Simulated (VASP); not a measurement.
# Re (Fm-3m) in VASP: notebook

The runs below take Re through relaxation of cell and atoms, single point, with LDA.

Program: VASP 6.6.1. These are calculated values, not measurements. Logs are shortened: lines on timing, memory, paths and dates and some standing lists are left out, and cuts for length are marked.

**1. The cell of the first run**

It takes space group Fm-3m (No. 225, cubic). Conventional cell: a = 3.889 Å, b = 3.889 Å, c = 3.889 Å, α = 90.00°, β = 90.00°, γ = 90.00°. Re (site symmetry m-3m) has 12 Re at 2.75 Å within 3.6 Å.

This isn't the form of Re at room conditions, which is hcp.

**2. Relaxation of cell and atoms, LDA**

The input, INCAR:

```
  PREC = Accurate
  ENCUT = 600
  EDIFF = 1E-7
  ISMEAR = 0
  SIGMA = 0.1
  LREAL = False
  LASPH = True
  NELM = 120
  ALGO = Normal
  ISIF = 3
  LWAVE = False
  LCHARG = False
  GGA = CA
  IBRION = 2
  NSW = 100
  EDIFFG = -0.05
  GGA_COMPAT = False
  NELMIN = 4
```

The input, KPOINTS:

```
Automatic mesh
0
Gamma
  8 8 8
```

The input, POSCAR:

```
Re
1.0
    0.0000000000      1.9442962850      1.9442962850
    1.9442962850      0.0000000000      1.9442962850
    1.9442962850      1.9442962850      0.0000000000
Re
1
Direct
    0.0000000000      0.0000000000      0.0000000000
```

Potentials or basis: VASP PAW LDA potentials, release 64 (Re).

On the command line:

```
> cat potpaw_LDA.64/Re/POTCAR > POTCAR
> mpirun -np 1 vasp_std > vasp.out
```

OUTCAR:

```text
PREC = Accurate
   ENCUT = 600
   EDIFF = 1E-7
   ISMEAR = 0
   LREAL = False
   LASPH = True
   NELM = 120
   ISIF = 3
   GGA = CA
   IBRION = 2
   NSW = 100
   EDIFFG = -0.05
   NELMIN = 4

 ion  position               nearest neighbor table
   1  0.000  0.000  0.000-

  LATTYP: Found a face centered cubic cell.
 ALAT       =     3.8885925700

  Lattice vectors:

 A1 = (   0.0000000000,   1.9442962850,   1.9442962850)
 A2 = (   1.9442962850,   0.0000000000,   1.9442962850)
 A3 = (   1.9442962850,   1.9442962850,   0.0000000000)

Analysis of symmetry for initial positions (statically):
=====================================================================
 Subroutine PRICEL returns:
 Original cell was already a primitive cell.

 Routine SETGRP: Setting up the symmetry group for a
 face centered cubic supercell.

 Subroutine GETGRP returns: Found 48 space group operations
 (whereof 48 operations were pure point group operations)
 out of a pool of 48 trial point group operations.

The static configuration has the point symmetry O_h .

Analysis of symmetry for dynamics (positions and initial velocities):
=====================================================================
 Subroutine PRICEL returns:
 Original cell was already a primitive cell.

 Routine SETGRP: Setting up the symmetry group for a
 face centered cubic supercell.

 Subroutine GETGRP returns: Found 48 space group operations
 (whereof 48 operations were pure point group operations)
 out of a pool of 48 trial point group operations.

The dynamic configuration has the point symmetry O_h .

 Subroutine INISYM returns: Found 48 space group operations
 (whereof 48 operations are pure point group operations),
 and found     1 'primitive' translations

----------------------------------------------------------------------------------------

                                     Primitive cell

  volume of cell :      14.7000

  direct lattice vectors                    reciprocal lattice vectors
     0.000000000  1.944296285  1.944296285    -0.257162452  0.257162452  0.257162452
     1.944296285  0.000000000  1.944296285     0.257162452 -0.257162452  0.257162452
     1.944296285  1.944296285  0.000000000     0.257162452  0.257162452 -0.257162452

  length of vectors
     2.749650176  2.749650176  2.749650176     0.445418433  0.445418433  0.445418433

  position of ions in fractional coordinates (direct lattice)
     0.000000000  0.000000000  0.000000000

  ion indices of the primitive-cell ions
   primitive index   ion index
                 1           1

----------------------------------------------------------------------------------------

 KPOINTS: Automatic mesh

Automatic generation of k-mesh.
 Grid dimensions read from file:
 generate k-points for:    8    8    8

 Generating k-lattice:

  Cartesian coordinates                     Fractional coordinates (reciprocal lattice)
    -0.032145306  0.032145306  0.032145306     0.125000000  0.000000000  0.000000000
     0.032145306 -0.032145306  0.032145306     0.000000000  0.125000000  0.000000000
     0.032145306  0.032145306 -0.032145306     0.000000000  0.000000000  0.125000000

  Length of vectors
     0.055677304  0.055677304  0.055677304

  Shift w.r.t. Gamma in fractional coordinates (k-lattice)
     0.000000000  0.000000000  0.000000000

 Subroutine IBZKPT returns following result:
 ===========================================

 Found     29 irreducible k-points:

 Following reciprocal coordinates:
            Coordinates               Weight
  0.000000  0.000000  0.000000      1.000000
  0.125000  0.000000  0.000000      8.000000
  0.250000  0.000000  0.000000      8.000000
  0.375000  0.000000  0.000000      8.000000
  0.500000  0.000000  0.000000      4.000000
  0.125000  0.125000  0.000000      6.000000
[... 16 lines left out ...]
  0.500000  0.250000  0.125000     48.000000
 -0.375000  0.250000  0.125000     24.000000
 [... further k-points ...]
   k-points           NKPTS =     29   k-points in BZ     NKDIM =     29   number of bands    NBANDS=      7
   number of dos      NEDOS =    301   number of ions     NIONS =      1
   total plane-waves  NPLWV =  13824
   dimension x,y,z NGX =    24 NGY =   24 NGZ =   24
   dimension x,y,z NGXF=    48 NGYF=   48 NGZF=   48
   ions per type =               1
   NGX,Y,Z   is equivalent  to a cutoff of  14.51, 14.51, 14.51 a.u.
   NGXF,Y,Z  is equivalent  to a cutoff of  29.02, 29.02, 29.02 a.u.
 SYSTEM =  unknown system
   PREC   = accura    normal or accurate (medium, high low for compatibility)
   ISTART =      0    job   : 0-new  1-cont  2-samecut
   ICHARG =      2    charge: 1-file 2-atom 10-const
   ISPIN  =      1    spin polarized calculation?
   LNONCOLLINEAR =      F non collinear calculations
   LSORBIT =      F    spin-orbit coupling
   LASPH  =      T    aspherical Exc in radial PAW
   ENCUT  =  600.0 eV  44.10 Ry    6.64 a.u.   5.49  5.49  5.49*2*pi/ulx,y,z
   NELM   =    120;   NELMIN=  4; NELMDL= -5     # of ELM steps
   EDIFF  = 0.1E-06   stopping-criterion for ELM
   LREAL  =      F    real-space projection
   EDIFFG = -.5E-01   stopping-criterion for IOM
   NSW    =    100    number of steps for IOM
   IBRION =      2    ionic relax: 0-MD 1-quasi-New 2-CG
   NFREE  =      1    steps in history (QN), initial steepest desc. (CG)
   ISIF   =      3    stress and relaxation
   ISYM   =      2    0-nonsym 1-usesym 2-fastsym
   POTIM  = 0.5000    time-step for ionic-motion
   TEBEG  =    0.0;   TEEND  =   0.0 temperature during run
   PSTRESS=    0.0 pullay stress
   NELECT =       7.0000    total number of electrons
   NUPDOWN=      -1.0000    fix difference up-down
   EMIN   =  10.00;   EMAX   =-10.00  energy-range for DOS
   EFERMI =   0.00;   METHOD = LEGACY
   ISMEAR =     0;   SIGMA  =   0.10  broadening in eV -4-tet -1-fermi 0-gaus
   EFERMI_NEDOS =   21; number of points for ismear=-14 and -15
   IALGO  =     38    algorithm
   IMIX   =      4    mixing-type and parameters
     AMIX     =   0.40;   BMIX     =  1.00
     AMIX_MAG =   1.60;   BMIX_MAG =  1.00
  volume/ion in A,a.u.               =      14.70        99.20
  Fermi-wavevector in a.u.,A,eV,Ry     =   1.278405  2.415835 22.236258  1.634319
  Thomas-Fermi vector in A             =   2.410949
   LORBIT       =      0    0 simple, 1 ext, 2 COOP (PROOUT), +10 PAW based schemes
   GGA     = CA    functional components
   LHFCALC =     F    Hartree Fock is set to
   AEXX    =    0.0000 exact exchange contribution
   IVDW    =     0    specifies the selected vdW correction
   LEPSILON=     F    determine dielectric tensor
   LRPA    =     F    only Hartree local field effects (RPA)
 conjugate gradient relaxation of ions
 non-spin polarized calculation
 Gauss-broadening in eV      SIGMA  =   0.10
  energy-cutoff  :      600.00
  volume of cell :       14.70
 maximum number of plane-waves:       531
 NGX is ok and might be reduce to    24

--------------------------------------- Ionic step        1  -------------------------------------------

 number of electron       7.0000000 magnetization

 Free energy of the ion-electron system (eV)
  ---------------------------------------------------
  ext. energy  EPLUGINS =         0.00000000
  ---------------------------------------------------
  free energy    TOTEN  =       -13.67071343 eV

  energy without entropy =      -13.66548199  energy(sigma->0) =      -13.66809771

------------------------ aborting loop because EDIFF is reached ----------------------------------------

  FORCE on cell =-STRESS in cart. coord.  units (eV):
  Direction    XX          YY          ZZ          XY          YZ          ZX
  --------------------------------------------------------------------------------------
  -------------------------------------------------------------------------------------
  Total       -0.6973821     -0.6973821     -0.6973821      0.0000000     -0.0000000      0.0000000
  in kB      -76.0088321    -76.0088321    -76.0088321      0.0000000     -0.0000000      0.0000000
  external PRESSURE =     -76.0088321 kB  Pullay stress =       0.0000000 kB
[... 55 lines left out ...]
  energy  without entropy=      -13.5342786900  energy(sigma->0) =      -13.53673862

--------------------------------------- Ionic step        3  -------------------------------------------

 number of electron       7.0000000 magnetization

 Free energy of the ion-electron system (eV)
  ---------------------------------------------------
  ext. energy  EPLUGINS =         0.00000000
  ---------------------------------------------------
  free energy    TOTEN  =       -13.67748475 eV

  energy without entropy =      -13.67235477  energy(sigma->0) =      -13.67491976

 E-fermi :   8.5461     XC(G=0): -13.9451

 val. band max:        8.2558365638   @ k =  -0.3750   0.5000   0.1250
 cond. band min:       8.5586826106   @ k =  -0.1250   0.1250   0.0000
 fundamental gap:      0.3028460468
 Fermi energy:         8.5461389602

 k-point     1 :       0.0000    0.0000    0.0000
  band No.  band energies     occupation
      1      -1.8338      2.00000
      2       6.3784      2.00000
      3       6.3784      2.00000
      4       6.3784      2.00000
      5       9.6653      0.00000
      6       9.6653      0.00000
      7      22.3301      0.00000
[... 221 lines left out ...]
 k-point    24 :      -0.3750    0.2500    0.1250
  band No.  band energies     occupation
      1       3.0351      2.00000
      2       4.4806      2.00000
      3       6.4395      2.00000
      4       7.8016      2.00000
      5      11.8312      0.00000
      6      15.9318      0.00000
      7      17.5909      0.00000

 [... further k-points ...]

------------------------ aborting loop because EDIFF is reached ----------------------------------------

  FORCE on cell =-STRESS in cart. coord.  units (eV):
  Direction    XX          YY          ZZ          XY          YZ          ZX
  --------------------------------------------------------------------------------------
  -------------------------------------------------------------------------------------
  Total       -0.0273614     -0.0273614     -0.0273614     -0.0000000     -0.0000000      0.0000000
  in kB       -3.0378930     -3.0378930     -3.0378930     -0.0000000     -0.0000000      0.0000000
  external PRESSURE =      -3.0378930 kB  Pullay stress =       0.0000000 kB
[... 16 lines left out ...]
  FREE ENERGIE OF THE ION-ELECTRON SYSTEM (eV)
  ---------------------------------------------------
  free  energy   TOTEN  =       -13.6774847470 eV

  energy  without entropy=      -13.6723547707  energy(sigma->0) =      -13.67491976

 reached required accuracy - stopping structural energy minimisation
```

Run time: 8.9 s. Hardware: 1 thread of Intel Xeon 8481C, shared host; peak memory 0.15 GiB.

What came out:

```yaml
Free_energy: -13.6775 eV
Relaxed_volume: 14.43 Å³/atom
Relaxed_cell: a = 2.733 Å, b = 2.733 Å, c = 2.733 Å, α = 60.00°, β = 60.00°, γ = 60.00°
Space_group_after_relaxing_to_0.1_Å: Fm-3m (No. 225)
Energy_gained_by_relaxing: 6.8 meV/atom
Ionic_steps: 3
Pressure_after_relaxing: -0.3 GPa
Band_gap_on_the_k_mesh: zero (an odd number of electrons rules out a gap without spin polarisation)
```

Step by step:
```csv
step,energy change (eV),largest force (eV/Å),pressure (GPa),volume (Å³)
1,0.0000,0.0000,-7.60,14.70
2,0.1315,0.0000,41.46,13.27
3,-0.0068,0.0000,-0.30,14.43
```

Final structure:
```xyz
1
Lattice="0.0000 1.9323 1.9323 1.9323 0.0000 1.9323 1.9323 1.9323 0.0000" Properties=species:S:1:pos:R:3 pbc="T T T"
Re    0.0000    0.0000    0.0000
```

Levels at points of the mesh, in eV from the Fermi level:
```tsv
k point	band 1	band 2	band 3	band 4	band 5	band 6	band 7
(0.00, 0.00, 0.00)	-10.38	-2.17	-2.17	-2.17	1.12	1.12	13.78
(0.50, 0.00, 0.00)	-7.19	-2.38	-2.38	0.21	3.77	3.77	10.11
(0.50, 0.50, 0.00)	-7.18	-6.31	2.83	3.72	4.55	4.55	12.32
```

Caveat: spin-orbit coupling is left out, which moves the levels of the heavy elements.

**3. Single point, LDA**

This run uses another cell than the first one, of 14.36 Å³/atom.

The input, INCAR:

```
SYSTEM = Re
PREC = Accurate
ENCUT = 600
EDIFF = 1E-6
ISMEAR = 0
SIGMA = 0.1
LREAL = .False.
LASPH = .True.
NELM = 120
ALGO = Normal
ISIF = 2
LWAVE = .False.
LCHARG = .False.
GGA = CA
NBANDS = 10
GGA_COMPAT = .False.
```

The input, KPOINTS:

```
regular mesh
0
Gamma
  8 8 8
  0 0 0
```

The input, POSCAR:

```
Re
1.0
    0.0000000000      1.9291537643      1.9291537643
    1.9291537643      0.0000000000      1.9291537643
    1.9291537643      1.9291537643      0.0000000000
Re
1
Direct
    0.0000000000      0.0000000000      0.0000000000
```

Potentials or basis: VASP PAW LDA potentials, release 64 (Re).

On the command line:

```
> cat potpaw_LDA.64/Re/POTCAR > POTCAR
> mpirun -np 1 vasp_std > vasp.out
```

OUTCAR:

```text
SYSTEM = Re
   PREC = Accurate
   ENCUT = 600
   EDIFF = 1E-6
   ISMEAR = 0
   LREAL = .False.
   LASPH = .True.
   NELM = 120
   ISIF = 2
   GGA = CA

 ion  position               nearest neighbor table
   1  0.000  0.000  0.000-

  LATTYP: Found a face centered cubic cell.
 ALAT       =     3.8583075286

  Lattice vectors:

 A1 = (   0.0000000000,   1.9291537643,   1.9291537643)
 A2 = (   1.9291537643,   0.0000000000,   1.9291537643)
 A3 = (   1.9291537643,   1.9291537643,   0.0000000000)

Analysis of symmetry for initial positions (statically):
=====================================================================
 Subroutine PRICEL returns:
 Original cell was already a primitive cell.

 Routine SETGRP: Setting up the symmetry group for a
 face centered cubic supercell.

 Subroutine GETGRP returns: Found 48 space group operations
 (whereof 48 operations were pure point group operations)
 out of a pool of 48 trial point group operations.

The static configuration has the point symmetry O_h .

Analysis of symmetry for dynamics (positions and initial velocities):
[... 165 lines left out ...]
 k-point     1 :       0.0000    0.0000    0.0000
  band No.  band energies     occupation
      1      -1.8039      2.00000
      2       6.4284      2.00000
      3       6.4284      2.00000
      4       6.4284      2.00000
      5       9.7399      0.00000
      6       9.7399      0.00000
      7      22.3978      0.00000
      8      28.1756      0.00000
      9      28.1756      0.00000
     10      28.1756      0.00000
[... 287 lines left out ...]
 k-point    24 :      -0.3750    0.2500    0.1250
  band No.  band energies     occupation
      1       3.0715      2.00000
      2       4.5173      2.00000
      3       6.4973      2.00000
      4       7.8610      2.00000
      5      11.9212      0.00000
      6      16.0431      0.00000
      7      17.7178      0.00000
      8      25.2192      0.00000
      9      26.4186      0.00000
     10      29.0461      0.00000

 [... further k-points ...]

------------------------ aborting loop because EDIFF is reached ----------------------------------------

  FORCE on cell =-STRESS in cart. coord.  units (eV):
  Direction    XX          YY          ZZ          XY          YZ          ZX
  --------------------------------------------------------------------------------------
  -------------------------------------------------------------------------------------
  Total        0.1536721      0.1536721      0.1536721      0.0000000     -0.0000000      0.0000000
  in kB       17.1464844     17.1464844     17.1464844      0.0000000     -0.0000000      0.0000000
  external PRESSURE =      17.1464844 kB  Pullay stress =       0.0000000 kB

 VOLUME and BASIS-vectors are now :
 -----------------------------------------------------------------------------
  energy-cutoff  :      600.00
  volume of cell :       14.36
      direct lattice vectors                 reciprocal lattice vectors
     0.000000000  1.929153764  1.929153764    -0.259180999  0.259180999  0.259180999
     1.929153764  0.000000000  1.929153764     0.259180999 -0.259180999  0.259180999
     1.929153764  1.929153764  0.000000000     0.259180999  0.259180999 -0.259180999

 POSITION                                       TOTAL-FORCE (eV/Angst)
 -----------------------------------------------------------------------------------
      0.00000      0.00000      0.00000         0.000000      0.000000      0.000000
 -----------------------------------------------------------------------------------
    total drift:                               -0.000000      0.000000     -0.000000

  FREE ENERGIE OF THE ION-ELECTRON SYSTEM (eV)
  ---------------------------------------------------
  free  energy   TOTEN  =       -13.6771035954 eV

  energy  without entropy=      -13.6719965300  energy(sigma->0) =      -13.67455006
```

OSZICAR:

```text
N       E                     dE             d eps       ncg     rms          rms(c)
DAV:   1     0.169736057817E+02    0.16974E+02   -0.38838E+03   738   0.744E+02
DAV:   2    -0.130046574925E+02   -0.29978E+02   -0.26747E+02   790   0.150E+02
DAV:   3    -0.143836470774E+02   -0.13790E+01   -0.12995E+01   918   0.527E+01
DAV:   4    -0.143890256491E+02   -0.53786E-02   -0.53768E-02   920   0.172E+00
DAV:   5    -0.143890287015E+02   -0.30523E-05   -0.30522E-05   822   0.408E-02    0.315E+01
DAV:   6    -0.138533116627E+02    0.53572E+00   -0.43353E-01   920   0.102E+01    0.136E+01
DAV:   7    -0.136817416999E+02    0.17157E+00   -0.32161E-01   918   0.828E+00    0.229E-01
DAV:   8    -0.136780771719E+02    0.36645E-02   -0.12977E-03   804   0.265E-01    0.115E-01
DAV:   9    -0.136770989896E+02    0.97818E-03   -0.45926E-04   762   0.140E-01    0.259E-02
DAV:  10    -0.136771036302E+02   -0.46406E-05   -0.11521E-05   824   0.224E-02    0.465E-03
DAV:  11    -0.136771035954E+02    0.34719E-07   -0.22259E-07   378   0.373E-03
   1 F= -.13677104E+02 E0= -.13674550E+02  d E =-.510707E-02
```

stdout:

```text
POSCAR found type information on POSCAR Re
 POSCAR found :  1 types and       1 ions
 scaLAPACK will be used
 LDA part: xc-table for (Slater(with rela. corr.)+CA(PZ))
 , standard interpolation
 POSCAR, INCAR and KPOINTS ok, starting setup
 FFT: planning ... GRIDC
 FFT: planning ... GRID_SOFT
 FFT: planning ... GRID
 WAVECAR not read
 entering main loop
```

Run time: 6.4 s. Hardware: 1 thread of Intel Xeon 8481C, shared host; peak memory 0.13 GiB.

What came out:

```yaml
Free_energy: -13.6771 eV
Pressure: 1.7 GPa
Band_gap_on_the_k_mesh: zero (an odd number of electrons rules out a gap without spin polarisation)
```

Caveat: spin-orbit coupling is left out, which moves the levels of the heavy elements.

The gap in the log of VASP goes by the Fermi energy; the results here count the filled bands.